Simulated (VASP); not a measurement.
# Cd4SeS3 (P-43m) in VASP: single point with PBE

Aim: the single point of Cd4SeS3 with PBE.

All numbers are computed with VASP 6.6.1; they aren't measurements. Logs are shortened: lines on timing, memory, paths and dates and some standing lists are left out, and cuts for length are marked.

**1. The cell of the first run**

Symmetry: P-43m, No. 215, cubic system. The conventional cell has a = 5.991 Å, b = 5.991 Å, c = 5.991 Å, α = 90.00°, β = 90.00°, γ = 90.00°. Cd (site symmetry 3m) has 3 S at 2.57 Å and 1 Se at 2.65 Å within 3.4 Å. Within 3.5 Å of Se (site symmetry -43m) lie 4 Cd at 2.65 Å. Within 3.4 Å of S (site symmetry -42m) lie 4 Cd at 2.57 Å.

The cell was generated, and may not be a known phase.

**2. Single point, PBE**

Input file INCAR:

```
SYSTEM = Cd4SeS3
PREC     = Accurate       ! precision mode
ENCUT    = 500            ! plane-wave cutoff, eV
EDIFF    = 1E-6           ! SCF threshold, eV
ISMEAR   = 0              ! smearing method
SIGMA    = 0.15           ! smearing width, eV
LREAL    = .FALSE.        ! projectors in reciprocal space
LASPH    = .TRUE.         ! aspherical terms in the spheres
NELM     = 120            ! most SCF steps
ALGO     = Normal         ! electronic algorithm
ISIF     = 2              ! what is computed and relaxed
LWAVE    = .FALSE.        ! write WAVECAR
LCHARG   = .TRUE.         ! write CHGCAR
GGA      = PE             ! functional
LELF     = .TRUE.         ! ELF
LVHAR    = .TRUE.       
NBANDS   = 46             ! bands
GGA_COMPAT= .FALSE.
```

Input file KPOINTS:

```
regular mesh
0
G
  2 2 2
  0 0 0
```

Input file POSCAR:

```
Cd4SeS3
1.0
    5.9912796942      0.0000000000      0.0000000000
    0.0000000000      5.9912796942      0.0000000000
    0.0000000000      0.0000000000      5.9912796942
Cd Se S
4 1 3
Direct
    0.7442068086      0.7442068086      0.2557931914
    0.7442068086      0.2557931914      0.7442068086
    0.2557931914      0.7442068086      0.7442068086
    0.2557931914      0.2557931914      0.2557931914
    0.0000000000      0.0000000000      0.0000000000
    0.5000000000      0.5000000000      0.0000000000
    0.5000000000      0.0000000000      0.5000000000
    0.0000000000      0.5000000000      0.5000000000
```

Potentials or basis: VASP PAW PBE potentials, release 64 (Cd, Se, S).

Launch:

```sh
> cat potpaw_PBE.64/Cd/POTCAR potpaw_PBE.64/Se/POTCAR potpaw_PBE.64/S/POTCAR > POTCAR
> mpirun -np 1 vasp_std > vasp.out
```

OUTCAR:

```text
SYSTEM = Cd4SeS3
   PREC = Accurate
   ENCUT = 500
   EDIFF = 1E-6
   ISMEAR = 0
   LREAL = .FALSE.
   LASPH = .TRUE.
   NELM = 120
   ISIF = 2
   GGA = PE

 ion  position               nearest neighbor table
   1  0.744  0.744  0.256-   6 2.57   7 2.57   8 2.57   5 2.65
   2  0.744  0.256  0.744-   6 2.57   7 2.57   8 2.57   5 2.65
   3  0.256  0.744  0.744-   6 2.57   7 2.57   8 2.57   5 2.65
   4  0.256  0.256  0.256-   6 2.57   7 2.57   8 2.57   5 2.65
   5  0.000  0.000  0.000-   1 2.65   2 2.65   3 2.65   4 2.65
   6  0.500  0.500  0.000-   1 2.57   2 2.57   3 2.57   4 2.57
   7  0.500  0.000  0.500-   1 2.57   2 2.57   3 2.57   4 2.57
   8  0.000  0.500  0.500-   1 2.57   2 2.57   3 2.57   4 2.57

  LATTYP: Found a simple cubic cell.
 ALAT       =     5.9912796942

  Lattice vectors:

 A1 = (   5.9912796942,   0.0000000000,   0.0000000000)
 A2 = (   0.0000000000,   5.9912796942,   0.0000000000)
 A3 = (   0.0000000000,   0.0000000000,   5.9912796942)

Analysis of symmetry for initial positions (statically):
=====================================================================
 Subroutine PRICEL returns:
 Original cell was already a primitive cell.

 Routine SETGRP: Setting up the symmetry group for a
 simple cubic supercell.

 Subroutine GETGRP returns: Found 24 space group operations
 (whereof 24 operations were pure point group operations)
 out of a pool of 48 trial point group operations.

The static configuration has the point symmetry T_d .

Analysis of symmetry for dynamics (positions and initial velocities):
=====================================================================
 Subroutine PRICEL returns:
 Original cell was already a primitive cell.

 Routine SETGRP: Setting up the symmetry group for a
 simple cubic supercell.

 Subroutine GETGRP returns: Found 24 space group operations
 (whereof 24 operations were pure point group operations)
 out of a pool of 48 trial point group operations.

The dynamic configuration has the point symmetry T_d .

 Subroutine INISYM returns: Found 24 space group operations
 (whereof 24 operations are pure point group operations),
 and found     1 'primitive' translations

----------------------------------------------------------------------------------------

                                     Primitive cell

  volume of cell :     215.0596

  direct lattice vectors                    reciprocal lattice vectors
     5.991279694  0.000000000  0.000000000     0.166909250  0.000000000  0.000000000
     0.000000000  5.991279694  0.000000000     0.000000000  0.166909250  0.000000000
[... 85 lines left out ...]
   TEBEG  =    0.0;   TEEND  =   0.0 temperature during run
   PSTRESS=    0.0 pullay stress
   NELECT =      72.0000    total number of electrons
   NUPDOWN=      -1.0000    fix difference up-down
   EMIN   =  10.00;   EMAX   =-10.00  energy-range for DOS
   EFERMI =   0.00;   METHOD = LEGACY
   ISMEAR =     0;   SIGMA  =   0.15  broadening in eV -4-tet -1-fermi 0-gaus
   EFERMI_NEDOS =   21; number of points for ismear=-14 and -15
   IALGO  =     38    algorithm
   IMIX   =      4    mixing-type and parameters
     AMIX     =   0.40;   BMIX     =  1.00
     AMIX_MAG =   1.60;   BMIX_MAG =  1.00
  volume/ion in A,a.u.               =      26.88       181.41
  Fermi-wavevector in a.u.,A,eV,Ry     =   1.136753  2.148151 17.581546  1.292207
  Thomas-Fermi vector in A             =   2.273458
   LORBIT       =      0    0 simple, 1 ext, 2 COOP (PROOUT), +10 PAW based schemes
   GGA     = PE    functional components
   LHFCALC =     F    Hartree Fock is set to
   AEXX    =    0.0000 exact exchange contribution
   IVDW    =     0    specifies the selected vdW correction
   LEPSILON=     F    determine dielectric tensor
   LRPA    =     F    only Hartree local field effects (RPA)
 non-spin polarized calculation
 Gauss-broadening in eV      SIGMA  =   0.15
  energy-cutoff  :      500.00
  volume of cell :      215.06
 maximum number of plane-waves:      5520
 NGX is ok and might be reduce to    48

 number of electron      71.9999989 magnetization

 Free energy of the ion-electron system (eV)
  ---------------------------------------------------
  ext. energy  EPLUGINS =         0.00000000
  ---------------------------------------------------
  free energy    TOTEN  =       -23.73981318 eV

  energy without entropy =      -23.73980341  energy(sigma->0) =      -23.73980829

 E-fermi :   1.3061     XC(G=0):  -8.8498

 val. band max:        0.8623684347   @ k =   0.0000   0.0000   0.0000
 cond. band min:       1.7225833838   @ k =   0.0000   0.0000   0.0000
 fundamental gap:      0.8602149491
 Fermi energy:         1.3060944730

 k-point     1 :       0.0000    0.0000    0.0000
  band No.  band energies     occupation
      1     -11.2962      2.00000
      2     -10.8379      2.00000
      3     -10.7917      2.00000
      4     -10.7917      2.00000
      5      -6.8056      2.00000
      6      -6.8056      2.00000
[... 185 lines left out ...]
     45       7.6423      0.00000
     46       7.6716      0.00000

------------------------ aborting loop because EDIFF is reached ----------------------------------------

  FORCE on cell =-STRESS in cart. coord.  units (eV):
  Direction    XX          YY          ZZ          XY          YZ          ZX
  --------------------------------------------------------------------------------------
  -------------------------------------------------------------------------------------
  Total        0.5944925      0.5944925      0.5944925     -0.0000000     -0.0000000     -0.0000000
  in kB        4.4289233      4.4289233      4.4289233     -0.0000000     -0.0000000     -0.0000000
  external PRESSURE =       4.4289233 kB  Pullay stress =       0.0000000 kB

 VOLUME and BASIS-vectors are now :
 -----------------------------------------------------------------------------
  energy-cutoff  :      500.00
  volume of cell :      215.06
      direct lattice vectors                 reciprocal lattice vectors
     5.991279694  0.000000000  0.000000000     0.166909250  0.000000000  0.000000000
     0.000000000  5.991279694  0.000000000     0.000000000  0.166909250  0.000000000
     0.000000000  0.000000000  5.991279694     0.000000000  0.000000000  0.166909250

 POSITION                                       TOTAL-FORCE (eV/Angst)
 -----------------------------------------------------------------------------------
      4.45875      4.45875      1.53253        -0.004175     -0.004175      0.004175
      4.45875      1.53253      4.45875        -0.004175      0.004175     -0.004175
      1.53253      4.45875      4.45875         0.004175     -0.004175     -0.004175
      1.53253      1.53253      1.53253         0.004175      0.004175      0.004175
      0.00000      0.00000      0.00000        -0.000000      0.000000      0.000000
      2.99564      2.99564      0.00000         0.000000      0.000000      0.000000
      2.99564      0.00000      2.99564         0.000000      0.000000      0.000000
      0.00000      2.99564      2.99564        -0.000000      0.000000      0.000000
 -----------------------------------------------------------------------------------
    total drift:                               -0.000000     -0.000000     -0.000000

  FREE ENERGIE OF THE ION-ELECTRON SYSTEM (eV)
  ---------------------------------------------------
  free  energy   TOTEN  =       -23.7398131783 eV

  energy  without entropy=      -23.7398034082  energy(sigma->0) =      -23.73980829
```

Wall time 50 s (1 thread of Intel Xeon 8481C, shared host); peak memory 0.33 GiB.

What came out:

| Item | Value |
| --- | --- |
| Free energy | -23.7398 eV |
| Pressure | 0.4 GPa |
| Largest force | 0.007 eV/Å |
| Band gap on the k mesh | 0.86 eV |

Forces in eV/Å, atoms in the order of the input:
```
Cd  -0.004 -0.004  0.004
Cd  -0.004  0.004 -0.004
Cd   0.004 -0.004 -0.004
Cd   0.004  0.004  0.004
Se   0.000  0.000  0.000
S    0.000  0.000  0.000
S    0.000  0.000  0.000
S    0.000  0.000  0.000
```

Caveat: the k points lie up to 0.52 Å⁻¹ apart.
